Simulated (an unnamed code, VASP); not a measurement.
KTaO3: VASP beside the unnamed code

```xyz
5
Lattice="3.9853 0.0000 0.0000 0.0000 3.9853 0.0000 0.0000 0.0000 3.9853" Properties=species:S:1:pos:R:3 pbc="T T T"
K     0.0000    0.0000    0.0000
Ta    1.9926    1.9926    1.9926
O     1.9926    1.9926    0.0000
O     1.9926    0.0000    1.9926
O     0.0000    1.9926    1.9926
```

Alike in both runs: task single point; functional PBEsol; k mesh 8 × 8 × 8; occupations gaussian, width 0.02 eV; non-collinear spin, spin-orbit coupling.

|  | VASP | unnamed code |
| --- | --- | --- |
| version | VASP 6.6.1 | unnamed code |
| potentials or method | VASP PAW PBE potentials, release 64 (K_sv, Ta_pv, O) | plane waves, PAW |
| plane-wave cutoff (eV) | 600 | 420 |
| valence electrons in the cell | 38 | 40 |

VASP gave:

```
pressure (GPa) : 0.8
```

Q: Estimate the unnamed code's values.

A: Pressure (GPa): -0.2.

VASP's potentials were made for PBE, not for PBEsol. VASP's potentials hold 38 valence electrons a cell and the unnamed code's 40, so a difference there can come from the potentials and not from the codes.

Cost of the runs:

- unnamed code: 15 s of wall time on 4 threads of an Intel Xeon at 2.7 GHz, started by `dft run input.yaml --threads 4 --pin off --max-ram 10240MiB --backend cpu --events-out ev --progress --plain --runs-dir out`.

Each time is that of a single run on a shared host, so it is rough. A time includes anything else that the run computed. The unnamed code was a development build.
